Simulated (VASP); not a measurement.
# PbSe in VASP: further runs

The runs below take PbSe through single point, with PBE.

All numbers are computed with VASP 6.6.1; they aren't measurements. Logs are shortened: lines on timing, memory, paths and dates and some standing lists are left out, and cuts for length are marked.

## 1. The cell of the first run

It takes space group P4mm (No. 99, tetragonal). The conventional cell has a = 5.349 Å, b = 5.349 Å, c = 4.221 Å, α = 90.00°, β = 90.00°, γ = 90.00°. Pb (site symmetry 4mm) has 8 Se at 3.03 to 3.87 Å and 6 Pb at 4.05 to 4.22 Å within 4.3 Å. Within 4.3 Å of Pb (site symmetry 4mm) lie 8 Se at 2.99 to 3.93 Å and 6 Pb at 4.05 to 4.22 Å. Within 4.0 Å of Se (site symmetry 2mm) lie 8 Pb at 2.99 to 3.93 Å and 4 Se at 3.78 Å.

## 2. Single point, PBE (atom 1 (Pb) moved 0.08 Å along z)

INCAR reads:

```
PREC = Accurate
ENCUT = 520
EDIFF = 1E-6
ISMEAR = 0
SIGMA = 0.05
LREAL = F
LASPH = T
NELM = 100
ALGO = Normal
ISIF = 2
LWAVE = F
LCHARG = F
GGA = PE
NBANDS = 28
```

KPOINTS reads:

```
regular mesh
0
Gamma
  6 6 8
```

POSCAR reads:

```
PbSe
1.0
    5.3494553078      0.0000000000      0.0000000000
    0.0000000000      5.3494553078      0.0000000000
    0.0000000000      0.0000000000      4.2212686564
Pb Se
2 2
Direct
    0.5000000000      0.0000000000      0.3371972686
    0.0000000000      0.5000000000      0.6817543799
    0.0000000000      0.0000000000      0.0000000000
    0.5000000000      0.5000000000      0.0000000000
```

Potentials or basis: VASP PAW PBE potentials, release 64 (Pb_d, Se).

Launch:

```bash
$ cat potpaw_PBE.64/Pb_d/POTCAR potpaw_PBE.64/Se/POTCAR > POTCAR
$ mpirun -np 1 vasp_std > vasp.out
```

OUTCAR:

```text
PREC = Accurate
   ENCUT = 520
   EDIFF = 1E-6
   ISMEAR = 0
   LREAL = F
   LASPH = T
   NELM = 100
   ISIF = 2
   GGA = PE

 ion  position               nearest neighbor table
   1  0.500  0.000  0.337-   3 3.03   4 3.03   4 3.03   3 3.03   2 4.05   2 4.05   2 4.05   2 4.05

   2  0.000  0.500  0.682-   3 2.99   4 2.99   3 2.99   4 2.99   1 4.05   1 4.05   1 4.05   1 4.05

   3  0.000  0.000  0.000-   2 2.99   2 2.99   1 3.03   1 3.03
   4  0.500  0.500  0.000-   2 2.99   2 2.99   1 3.03   1 3.03

  LATTYP: Found a simple tetragonal cell.
 ALAT       =     5.3494553078
 C/A-ratio  =     0.7891025186

  Lattice vectors:

 A1 = (   5.3494553078,   0.0000000000,   0.0000000000)
 A2 = (   0.0000000000,   5.3494553078,   0.0000000000)
 A3 = (   0.0000000000,   0.0000000000,   4.2212686564)

Analysis of symmetry for initial positions (statically):
=====================================================================
 Subroutine PRICEL returns:
 Original cell was already a primitive cell.

 Routine SETGRP: Setting up the symmetry group for a
 simple tetragonal supercell.

 Subroutine GETGRP returns: Found  8 space group operations
 (whereof  4 operations were pure point group operations)
 out of a pool of 16 trial point group operations.

The static configuration has the point symmetry C_2v.
 The point group associated with its full space group is C_4v.

Analysis of symmetry for dynamics (positions and initial velocities):
=====================================================================
 Subroutine PRICEL returns:
 Original cell was already a primitive cell.

 Routine SETGRP: Setting up the symmetry group for a
 simple tetragonal supercell.

 Subroutine GETGRP returns: Found  8 space group operations
 (whereof  4 operations were pure point group operations)
 out of a pool of 16 trial point group operations.

The dynamic configuration has the point symmetry C_2v.
 The point group associated with its full space group is C_4v.

 Subroutine INISYM returns: Found  8 space group operations
 (whereof  4 operations are pure point group operations),
 and found     1 'primitive' translations

----------------------------------------------------------------------------------------

                                     Primitive cell

  volume of cell :     120.7987

  direct lattice vectors                    reciprocal lattice vectors
     5.349455308  0.000000000  0.000000000     0.186934920  0.000000000  0.000000000
     0.000000000  5.349455308  0.000000000     0.000000000  0.186934920  0.000000000
     0.000000000  0.000000000  4.221268656     0.000000000  0.000000000  0.236895607

  length of vectors
     5.349455308  5.349455308  4.221268656     0.186934920  0.186934920  0.236895607

  position of ions in fractional coordinates (direct lattice)
     0.500000000  0.000000000  0.337197269
     0.000000000  0.500000000  0.681754380
     0.000000000  0.000000000  0.000000000
     0.500000000  0.500000000  0.000000000

  ion indices of the primitive-cell ions
   primitive index   ion index
                 1           1
                 2           2
                 3           3
                 4           4

----------------------------------------------------------------------------------------

 KPOINTS: regular mesh

Automatic generation of k-mesh.
 Grid dimensions read from file:
 generate k-points for:    6    6    8

 Generating k-lattice:

  Cartesian coordinates                     Fractional coordinates (reciprocal lattice)
     0.031155820  0.000000000  0.000000000     0.166666667  0.000000000  0.000000000
     0.000000000  0.031155820  0.000000000     0.000000000  0.166666667  0.000000000
     0.000000000  0.000000000  0.029611951     0.000000000  0.000000000  0.125000000

  Length of vectors
     0.031155820  0.031155820  0.029611951

  Shift w.r.t. Gamma in fractional coordinates (k-lattice)
     0.000000000  0.000000000  0.000000000

 Subroutine IBZKPT returns following result:
 ===========================================

 Found     50 irreducible k-points:

 Following reciprocal coordinates:
            Coordinates               Weight
  0.000000  0.000000  0.000000      1.000000
  0.166667  0.000000  0.000000      4.000000
  0.333333  0.000000  0.000000      4.000000
  0.500000  0.000000  0.000000      2.000000
  0.166667  0.166667  0.000000      4.000000
  0.333333  0.166667  0.000000      8.000000
[... 16 lines left out ...]
  0.333333  0.000000  0.250000      8.000000
  0.500000  0.000000  0.250000      4.000000
 [... further k-points ...]
   k-points           NKPTS =     50   k-points in BZ     NKDIM =     50   number of bands    NBANDS=     28
   number of dos      NEDOS =    301   number of ions     NIONS =      4
   total plane-waves  NPLWV =  51200
   dimension x,y,z NGX =    40 NGY =   40 NGZ =   32
   dimension x,y,z NGXF=    80 NGYF=   80 NGZF=   64
   ions per type =               2   2
   NGX,Y,Z   is equivalent  to a cutoff of  12.43, 12.43, 12.60 a.u.
   NGXF,Y,Z  is equivalent  to a cutoff of  24.86, 24.86, 25.21 a.u.
 SYSTEM =  unknown system
   PREC   = accura    normal or accurate (medium, high low for compatibility)
   ISTART =      0    job   : 0-new  1-cont  2-samecut
   ICHARG =      2    charge: 1-file 2-atom 10-const
   ISPIN  =      1    spin polarized calculation?
   LNONCOLLINEAR =      F non collinear calculations
   LSORBIT =      F    spin-orbit coupling
   LASPH  =      T    aspherical Exc in radial PAW
   ENCUT  =  520.0 eV  38.22 Ry    6.18 a.u.   9.95  9.95  7.85*2*pi/ulx,y,z
   NELM   =    100;   NELMIN=  2; NELMDL= -5     # of ELM steps
   EDIFF  = 0.1E-05   stopping-criterion for ELM
   LREAL  =      F    real-space projection
   EDIFFG = 0.1E-04   stopping-criterion for IOM
   NSW    =      0    number of steps for IOM
   IBRION =     -1    ionic relax: 0-MD 1-quasi-New 2-CG
   NFREE  =      0    steps in history (QN), initial steepest desc. (CG)
   ISIF   =      2    stress and relaxation
   ISYM   =      2    0-nonsym 1-usesym 2-fastsym
   POTIM  = 0.5000    time-step for ionic-motion
   TEBEG  =    0.0;   TEEND  =   0.0 temperature during run
   PSTRESS=    0.0 pullay stress
   NELECT =      40.0000    total number of electrons
   NUPDOWN=      -1.0000    fix difference up-down
   EMIN   =  10.00;   EMAX   =-10.00  energy-range for DOS
   EFERMI =   0.00;   METHOD = LEGACY
   ISMEAR =     0;   SIGMA  =   0.05  broadening in eV -4-tet -1-fermi 0-gaus
   EFERMI_NEDOS =   21; number of points for ismear=-14 and -15
   IALGO  =     38    algorithm
   IMIX   =      4    mixing-type and parameters
     AMIX     =   0.40;   BMIX     =  1.00
     AMIX_MAG =   1.60;   BMIX_MAG =  1.00
  volume/ion in A,a.u.               =      30.20       203.80
  Fermi-wavevector in a.u.,A,eV,Ry     =   1.132594  2.140292 17.453123  1.282768
  Thomas-Fermi vector in A             =   2.269295
   LORBIT       =      0    0 simple, 1 ext, 2 COOP (PROOUT), +10 PAW based schemes
   GGA     = PE    functional components
   LHFCALC =     F    Hartree Fock is set to
   AEXX    =    0.0000 exact exchange contribution
   IVDW    =     0    specifies the selected vdW correction
   LEPSILON=     F    determine dielectric tensor
   LRPA    =     F    only Hartree local field effects (RPA)
 non-spin polarized calculation
 Gauss-broadening in eV      SIGMA  =   0.05
  energy-cutoff  :      520.00
  volume of cell :      120.80
 maximum number of plane-waves:      3280
 NGX is ok and might be reduce to    40

 number of electron      40.0000010 magnetization

 Free energy of the ion-electron system (eV)
  ---------------------------------------------------
  ext. energy  EPLUGINS =         0.00000000
  ---------------------------------------------------
  free energy    TOTEN  =       -15.70033790 eV

  energy without entropy =      -15.70033790  energy(sigma->0) =      -15.70033790

 E-fermi :   4.4096     XC(G=0):  -9.3304

 val. band max:        4.2319896703   @ k =   0.5000   0.5000   0.5000
 cond. band min:       4.6001719167   @ k =   0.1667   0.1667   0.3750
 fundamental gap:      0.3681822464
 Fermi energy:         4.4096109631

 k-point     1 :       0.0000    0.0000    0.0000
  band No.  band energies     occupation
      1     -12.4965      2.00000
      2     -12.4928      2.00000
      3     -12.4635      2.00000
      4     -12.4635      2.00000
      5     -12.4512      2.00000
      6     -12.4454      2.00000
[... 20 lines left out ...]
     27       9.8680      0.00000
     28      10.5454      0.00000

 k-point     2 :       0.1667    0.0000    0.0000
  band No.  band energies     occupation
      1     -12.4965      2.00000
      2     -12.4861      2.00000
      3     -12.4646      2.00000
      4     -12.4636      2.00000
      5     -12.4487      2.00000
      6     -12.4432      2.00000
[... 20 lines left out ...]
     27      10.4094      0.00000
     28      11.0751      0.00000

 k-point     3 :       0.3333    0.0000    0.0000
  band No.  band energies     occupation
      1     -12.4965      2.00000
      2     -12.4748      2.00000
      3     -12.4636      2.00000
      4     -12.4620      2.00000
      5     -12.4435      2.00000
      6     -12.4401      2.00000
[... 20 lines left out ...]
     27      11.0371      0.00000
     28      11.4319      0.00000

 k-point     4 :       0.5000    0.0000    0.0000
  band No.  band energies     occupation
      1     -12.4964      2.00000
      2     -12.4737      2.00000
      3     -12.4635      2.00000
      4     -12.4534      2.00000
      5     -12.4408      2.00000
      6     -12.4402      2.00000
[... 578 lines left out ...]
     27      10.7774      0.00000
     28      12.1627      0.00000

 k-point    23 :       0.3333    0.0000    0.2500
  band No.  band energies     occupation
      1     -12.4853      2.00000
      2     -12.4802      2.00000
      3     -12.4739      2.00000
      4     -12.4574      2.00000
      5     -12.4484      2.00000
      6     -12.4207      2.00000
[... 20 lines left out ...]
     27      11.9162      0.00000
     28      11.9949      0.00000

 k-point    24 :       0.5000    0.0000    0.2500
  band No.  band energies     occupation
      1     -12.4878      2.00000
      2     -12.4817      2.00000
      3     -12.4744      2.00000
      4     -12.4526      2.00000
      5     -12.4498      2.00000
      6     -12.4192      2.00000
[... 20 lines left out ...]
     27      12.3891      0.00000
     28      12.4255      0.00000

 [... further k-points ...]

------------------------ aborting loop because EDIFF is reached ----------------------------------------

  FORCE on cell =-STRESS in cart. coord.  units (eV):
  Direction    XX          YY          ZZ          XY          YZ          ZX
  --------------------------------------------------------------------------------------
  -------------------------------------------------------------------------------------
  Total       -0.2618624     -0.2618624     -0.4333715      0.0000000      0.0000000      0.0000000
  in kB       -3.4731348     -3.4731348     -5.7478950      0.0000000      0.0000000      0.0000000
  external PRESSURE =      -4.2313882 kB  Pullay stress =       0.0000000 kB

 VOLUME and BASIS-vectors are now :
 -----------------------------------------------------------------------------
  energy-cutoff  :      520.00
  volume of cell :      120.80
      direct lattice vectors                 reciprocal lattice vectors
     5.349455308  0.000000000  0.000000000     0.186934920  0.000000000  0.000000000
     0.000000000  5.349455308  0.000000000     0.000000000  0.186934920  0.000000000
     0.000000000  0.000000000  4.221268656     0.000000000  0.000000000  0.236895607

 POSITION                                       TOTAL-FORCE (eV/Angst)
 -----------------------------------------------------------------------------------
      2.67473      0.00000      1.42340         0.000000      0.000000     -0.191252
      0.00000      2.67473      2.87787         0.000000      0.000000      0.009457
      0.00000      0.00000      0.00000         0.000000      0.000000      0.090898
      2.67473      2.67473      0.00000         0.000000      0.000000      0.090898
 -----------------------------------------------------------------------------------
    total drift:                                0.000000      0.000000      0.000046

  FREE ENERGIE OF THE ION-ELECTRON SYSTEM (eV)
  ---------------------------------------------------
  free  energy   TOTEN  =       -15.7003378994 eV

  energy  without entropy=      -15.7003378987  energy(sigma->0) =      -15.70033790
```

Wall time 2.1 min (1 thread of AMD EPYC 9755, shared host); peak memory 0.27 GiB.

What came out:

| Property | Result |
| --- | --- |
| Free energy | -15.7003 eV |
| Pressure | -0.4 GPa |
| Largest force | 0.191 eV/Å |
| Band gap on the k mesh | 0.37 eV (least direct gap 0.79 eV) |

Forces on the atoms (eV/Å):
```
Pb   0.000  0.000 -0.191
Pb   0.000  0.000  0.009
Se   0.000  0.000  0.091
Se   0.000  0.000  0.091
```

Levels at points of the mesh, in eV from the valence-band top:
| k point | band 17 | band 18 | band 19 | band 20 | band 21 | band 22 | band 23 | band 24 |
| --- | --- | --- | --- | --- | --- | --- | --- | --- |
| (0.00, 0.00, 0.00) | -1.30 | -1.30 | -1.13 | -0.31 | 2.05 | 3.94 | 4.35 | 4.35 |
| (0.50, 0.00, 0.00) | -1.32 | -1.27 | -0.52 | -0.46 | 1.78 | 1.96 | 4.39 | 4.51 |
| (0.50, 0.50, 0.00) | -0.78 | -0.71 | -0.14 | -0.11 | 0.68 | 0.68 | 3.12 | 3.29 |
| (0.00, 0.00, 0.50) | -1.65 | -1.30 | -1.10 | -1.10 | 0.76 | 0.91 | 1.03 | 1.03 |
| (0.50, 0.00, 0.50) | -2.24 | -2.11 | -1.35 | -1.25 | 2.10 | 2.31 | 2.70 | 2.73 |
| (0.50, 0.50, 0.50) | -3.32 | -3.17 | -0.03 | 0.00 | 3.92 | 3.92 | 4.06 | 4.11 |

Caveat: the cell differs from its parent crystal (atom 1 (Pb) moved 0.08 Å along z); spin-orbit coupling is left out, which moves the levels of the heavy elements. A k mesh can miss the band edges.

## 3. Single point, PBE (30.80 Å³/atom)

This run uses another cell than the first one, of 30.80 Å³/atom.

INCAR reads:

```
ALGO = Normal ; EDIFF = 1E-6
ENCUT = 520 ; GGA = PE
ISIF = 2 ; ISMEAR = 0
LASPH = True ; LCHARG = False
LREAL = False ; LWAVE = False
NBANDS = 28 ; NELM = 80
PREC = Accurate ; SIGMA = 0.05
```

KPOINTS reads:

```
k-points
0
Gamma
  6 6 8
```

POSCAR reads:

```
PbSe
1.0
    5.3687112308      0.0000000000      0.0000000000
    0.0000000000      5.3687112308      0.0000000000
    0.0000000000      0.0000000000      4.2748630079
Pb Se
2 2
Direct
    0.5000000000      0.0000000000      0.3104161332
    0.0000000000      0.5000000000      0.6895838668
    0.0000000000      0.0000000000      0.0000000000
    0.5000000000      0.5000000000      0.0000000000
```

Potentials or basis: VASP PAW PBE potentials, release 64 (Pb_d, Se).

Launch:

```bash
$ cat potpaw_PBE.64/Pb_d/POTCAR potpaw_PBE.64/Se/POTCAR > POTCAR
$ mpirun -np 1 vasp_std > vasp.out
```

It took 1.8 min on 1 thread of AMD EPYC 9755, shared host; peak memory 0.27 GiB.

The run converged. Its results:

```yaml
Free_energy: -15.7056 eV
Pressure: -0.3 GPa
Largest_force: 0.008 eV/Å
Band_gap_on_the_k_mesh: 0.48 eV (least direct gap 0.94 eV)
```

Forces in eV/Å, atoms in the order of the input:
```
Pb   0.000  0.000  0.008
Pb   0.000  0.000 -0.008
Se   0.000  0.000  0.000
Se   0.000  0.000  0.000
```

Levels at points of the mesh, in eV from the valence-band top:
```tsv
k point	band 18	band 19	band 20	band 21	band 22	band 23
(0.00, 0.00, 0.00)	-1.28	-0.97	-0.27	1.93	3.77	4.56
(0.50, 0.00, 0.00)	-1.27	-0.43	-0.43	1.94	1.94	4.55
(0.50, 0.50, 0.00)	-0.72	-0.10	-0.10	0.87	0.87	3.33
(0.00, 0.00, 0.50)	-1.35	-1.12	-1.12	0.88	1.05	1.29
(0.50, 0.00, 0.50)	-2.22	-1.11	-1.11	2.48	2.48	2.69
(0.50, 0.50, 0.50)	-3.01	0.00	0.00	3.80	3.80	4.04
```

Caveat: spin-orbit coupling is left out, which moves the levels of the heavy elements. A k mesh can miss the band edges.
